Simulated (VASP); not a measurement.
The system is AgI.

```
I Ag
1.0
     4.59000    0.00000    0.00000
    -2.29500    3.97506    0.00000
     0.00000    0.00000    7.52000
I Ag
2 2
Cartesian
  0.0000 2.6500 3.7600
  2.2950 1.3250 0.0000
  0.0000 2.6500 0.9776
  2.2950 1.3250 4.7376
```

Base run:

```yaml
Program: VASP 6.6.1
Functional: HSE06
Potentials_or_basis: VASP PAW PBE potentials, release 64 (I, Ag)
Cutoff: 520 eV
k_mesh: 6 × 6 × 4
Occupations: gaussian, width 0.02 eV
Spin: no spin polarisation
```

Its results: band gap on the k mesh 2.53 eV; pressure 1.6 GPa; largest force 0.081 eV/Å.

The run is repeated on the same cell with these changes: functional from HSE06 to HSE03; screening parameter from 0.2 1/Å to 0.3 1/Å. What comes out?

Band gap on the k mesh 2.31 eV; pressure 1.6 GPa; largest force 0.082 eV/Å.

Caveats: the PAW data sets were made with another functional, which shifts forces and pressure a little; spin-orbit coupling is left out, which moves the levels of the heavy elements.

Wall times with 4 atoms in the input: HSE03 band structure, 1.9 h; HSE06 band structure, 2.1 h. They ran on 4 MPI ranks of AMD EPYC 9R14 (Zen 4). Launch command: `mpirun -np 4 vasp_std > vasp.out`. Each time covers all that its run computed. The hosts were shared, so the times are rough.
